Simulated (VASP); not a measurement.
Wanted: the native input for a VASP 6.6.1 run.

- Task: single point
- Functional: PBE
- Potentials or basis: VASP PAW PBE potentials, release 64 (Co)
- Cutoff: 520 eV
- k mesh: 15 × 15 × 9
- Occupations: fermi-dirac, width 0.1 eV
- Spin: no spin polarisation
- Dipole correction: no
- k mesh for the DOS: 23 × 23 × 14
- Occupations for the DOS: tetrahedron
- Further INCAR settings: ALGO = Normal; EDIFF = 1e-07; NBANDS = 16

The system is Co.

```xyz
2
Lattice="2.5070 0.0000 0.0000 -1.2535 2.1711 0.0000 0.0000 0.0000 3.9699" Properties=species:S:1:pos:R:3 pbc="T T T"
Co    0.0000    1.4474    0.9925
Co    1.2535    0.7237    2.9774
```

These files were run (other wordings do the same):

POSCAR

```
Co
1.0
    2.5070040000      0.0000000000      0.0000000000
   -1.2534970000      2.1711310000      0.0000000000
    0.0000000000      0.0000000000      3.9699060000
Co
2
Direct
    0.3333300000      0.6666700000      0.2500000000
    0.6666600000      0.3333300000      0.7500000000
```

INCAR.step1

```
ALGO = Normal
EDIFF = 1E-7
ENCUT = 520
GGA = PE
ISIF = 2
ISMEAR = -1
LASPH = True
LCHARG = True
LMAXMIX = 4
LREAL = False
LWAVE = False
NBANDS = 16
NELM = 100
PREC = Accurate
SIGMA = 0.1
```

KPOINTS.step1

```
k-points
0
Gamma
  15 15 9
```

INCAR.step2

```
ALGO = Normal
EDIFF = 1E-7
ENCUT = 520
GGA = PE
ICHARG = 11
ISIF = 2
ISMEAR = -5
LASPH = True
LCHARG = False
LMAXMIX = 4
LORBIT = 10
LREAL = False
LWAVE = False
NBANDS = 16
NEDOS = 2001
NELM = 100
PREC = Accurate
SIGMA = 0.1
```

KPOINTS.step2

```
k-points
0
Gamma
  23 23 14
```

Potentials or basis: VASP PAW PBE potentials, release 64 (Co).

Launch:

```console
$ cat potpaw_PBE.64/Co/POTCAR > POTCAR
$ cp INCAR.step1 INCAR
$ cp KPOINTS.step1 KPOINTS
$ mpirun -np 1 vasp_std > vasp.out
$ cp INCAR.step2 INCAR
$ cp KPOINTS.step2 KPOINTS
$ mpirun -np 1 vasp_std > vasp.out
```

Results of the run:

| Item | Value |
| --- | --- |
| Valence electrons inside the program's atomic spheres | Co 8.28 |

Caveat: the run has no spin polarisation.

Wall time 4.2 min on 1 thread of Intel(R) Xeon(R) Platinum 8488C (Sapphire Rapids), with other jobs on the host, peak memory 0.47 GiB.
